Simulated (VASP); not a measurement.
Here is a VASP 6.6.1 calculation.

File INCAR:

```
SYSTEM = C
  PREC = Accurate
  ENCUT = 520
  EDIFF = 1E-6
  ISMEAR = -1
  SIGMA = 0.03
  LREAL = .FALSE.
  LASPH = .TRUE.
  NELM = 120
  ALGO = Normal
  ISIF = 2
  LWAVE = .FALSE.
  LCHARG = .FALSE.
  LDIPOL = .TRUE.
  IDIPOL = 3
  DIPOL = 0.5 0.5 0.500
  GGA = PE
  NBANDS = 8
  GGA_COMPAT = .FALSE.
  NELMDL = -8
```

The input KPOINTS:

```
regular mesh
0
G
  21 21 1
  0 0 0
```

File POSCAR:

```
C
1.0
    1.5873549165      0.0000000000      0.0000000000
   -0.7936774582      1.3746896825      0.0000000000
    0.0000000000      0.0000000000     16.0000000000
C
1
Direct
    0.0000000000      0.0000000000      0.5000000000
```

Potentials or basis: VASP PAW PBE potentials, release 64 (C).

The run is started by

```bash
$ cat potpaw_PBE.64/C/POTCAR > POTCAR
$ mpirun -np 1 vasp_std > vasp.out
```

What does it give for the band gap on the k mesh?

Zero (bands 2 and 3 overlap by 0.52 eV).

Caveat: the cell differs from its parent crystal (plane stretched by 0.92).

The PBE single point behind this took 9.6 s of wall time on one MPI rank of Intel Xeon Platinum 8559C (Emerald Rapids). The host was shared, so the time is rough.
